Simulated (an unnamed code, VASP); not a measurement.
## Two plane-wave programs on BaTiO3

File INCAR:

```
ALGO = Normal
EDIFF = 1E-6
ENCUT = 600
GGA = PE
GGA_COMPAT = F
ISIF = 2
ISMEAR = 0
ISPIN = 2
LASPH = T
LCHARG = F
LDAU = T
LDAUJ = 0 0 0
LDAUL = -1 2 -1
LDAUPRINT = 1
LDAUTYPE = 2
LDAUU = 0 4 0
LMAXMIX = 4
LORBIT = 11
LREAL = F
LWAVE = F
MAGMOM = 0 1 0 0 0
NBANDS = 32
NELM = 200
PREC = Accurate
SIGMA = 0.1
```

The input KPOINTS:

```
k-points
0
Gamma
  4 4 4
```

Contents of POSCAR:

```
BaTiO3
1.0
    3.9841000000      0.0000000000      0.0000000000
    0.0000000000      2.8370500000      2.8458000000
    0.0000000000     -2.8370500000      2.8458000000
Ba Ti O
1 1 3
Direct
    0.0000000000      0.0000000000      0.0000000000
    0.5000000000      0.5079000000      0.5079000000
    0.0000000000      0.4921000000      0.4921000000
    0.5000000000      0.5025100000      0.9937100000
    0.5000000000      0.9937100000      0.5025100000
```

Input for the unnamed code:

```yaml
crystal:
  lattice:
    - [3.9841, 0.0, 0.0]
    - [0.0, 2.83705, 2.8458]
    - [0.0, -2.83705, 2.8458]
  atoms:
    - { symbol: Ba, position: [0.0, 0.0, 0.0] }
    - { symbol: Ti, position: [0.5, 0.5079, 0.5079], spin: 1.0 }
    - { symbol: O, position: [0.0, 0.4921, 0.4921] }
    - { symbol: O, position: [0.5, 0.50251, 0.99371] }
    - { symbol: O, position: [0.5, 0.99371, 0.50251] }
basis:
  ecutwfc: 420
kpoints:
  mp_grid: { grid: [4, 4, 4] }
hamiltonian:
  xc: pbe
  hubbard: { sites: [{ species: Ti, l: d, u_eff: 4.0 }] }
scf:
  occupations: { method: gaussian, width: 0.1 }
  lower_state_search: "off"
output:
  forces: true
  stress: true
  eigenvalues: true
  populations: true
magnetization:
  spin_polarized: true
```

Alike in both runs: task single point; functional PBE; k mesh 4 × 4 × 4; occupations gaussian, width 0.1 eV; collinear spin; Hubbard terms Ti d U = 4.0 eV.

```csv
,VASP,unnamed code
version,VASP 6.6.1,unnamed code
potentials or method,"VASP PAW PBE potentials, release 64 (Ba_sv, Ti_sv, O)","scalar-relativistic, plane waves, PAW"
plane-wave cutoff (eV),600,420
valence electrons in the cell,40,40
```

The unnamed code gave:

| Item | Value |
| --- | --- |
| gap on the k mesh at the Fermi level (eV) | 2.28 |
| least direct gap on the mesh (eV) | 2.47 |
| pressure (GPa) | 3.2 |
| traceless stress, the component that is largest in VASP (GPa) | -0.69 |
| rms of the force components (eV/Å) | 0.061 |
| net moment per atom (μB) | 0.00 |

Task: Which values does VASP return?

Result: gap on the k mesh at the Fermi level (eV): 2.24; least direct gap on the mesh (eV): 2.46; pressure (GPa): 6.7; traceless stress, the component that is largest in VASP (GPa): -0.75; rms of the force components (eV/Å): 0.090; net moment per atom (μB): 0.00.

The programs project onto different local orbitals, so the same U acts differently, and such runs can settle in different states. Atom by atom the forces differ by 0.096 eV/Å (rms over components). The unnamed code's warnings: seeded moment not kept.

Spin-orbit coupling is off throughout.

Time and hardware:

- unnamed code: 31 s of wall time on 1 thread of an Intel Xeon at 2.7 GHz, started by `dft run input.yaml --threads 1 --pin off --max-ram 2560MiB --backend cpu --events-out ev --progress --plain --runs-dir out`.

Each run was timed once on a host shared with other jobs, which can slow it. A run may also have computed things that aren't shown. The unnamed code was a development build. These times show the scale of the cost.
